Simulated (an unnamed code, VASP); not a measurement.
Two plane-wave programs on Ca2ScGaC6N6

```
CELL_PARAMETERS angstrom
0.00000 5.18600 5.18600
5.18600 0.00000 5.18600
5.18600 5.18600 0.00000
ATOMIC_POSITIONS crystal
Ca 0.25000 0.25000 0.25000
Ca 0.75000 0.75000 0.75000
Sc 0.50000 0.50000 0.50000
Ga 0.00000 0.00000 0.00000
C 0.81720 0.18280 0.18280
C 0.18280 0.81720 0.18280
C 0.18280 0.18280 0.81720
C 0.18280 0.81720 0.81720
C 0.81720 0.18280 0.81720
C 0.81720 0.81720 0.18280
N 0.70440 0.29560 0.29560
N 0.29560 0.70440 0.29560
N 0.29560 0.29560 0.70440
N 0.29560 0.70440 0.70440
N 0.70440 0.29560 0.70440
N 0.70440 0.70440 0.29560
```

Alike in both runs: task single point; functional PBE; k mesh 4 × 4 × 4; occupations gaussian, width 0.1 eV; no spin polarisation.

|  | VASP | unnamed code |
| --- | --- | --- |
| version | VASP 6.6.1 | unnamed code |
| potentials or method | VASP PAW PBE potentials, release 64 (Ca_sv, Sc_sv, Ga_d, C, N) | scalar-relativistic, plane waves, PAW |
| plane-wave cutoff (eV) | 520 | 420 |
| valence electrons in the cell | 98 | 98 |

|  | VASP | unnamed code | unnamed code less VASP |
| --- | --- | --- | --- |
| gap on the k mesh at the Fermi level (eV) | none | none | - |
| pressure (GPa) | 12.9 | 12.5 | -0.43 |
| rms of the force components (eV/Å) | 0.781 | 0.785 | +0.0040 |

Atom by atom the forces differ by 0.192 eV/Å (rms over components). A gap of «none» marks a metal or a gap that the smearing closes. With one functional, cell and mesh, what is left measures potentials, basis and numerics.

Noted on VASP's run: the standard files for N, O and F lose accuracy on very short bonds.

Run times:

|  | VASP | unnamed code |
| --- | --- | --- |
| wall time | not given | 7.2 s |
| run on | 1 core | 1 thread |
| processor | Intel Xeon 6975P-C (Granite Rapids) | Intel Xeon Platinum 8559C (Emerald Rapids) |
| launch command | `mpirun -np 1 vasp_std > vasp.out` | `dft run input.yaml --threads 1 --pin off --max-ram 2560MiB --backend cpu --events-out ev --progress --plain --runs-dir out` |

Each run was timed once on a shared host, so it is rough. A run may also have computed things that aren't shown. The unnamed code was a development build.
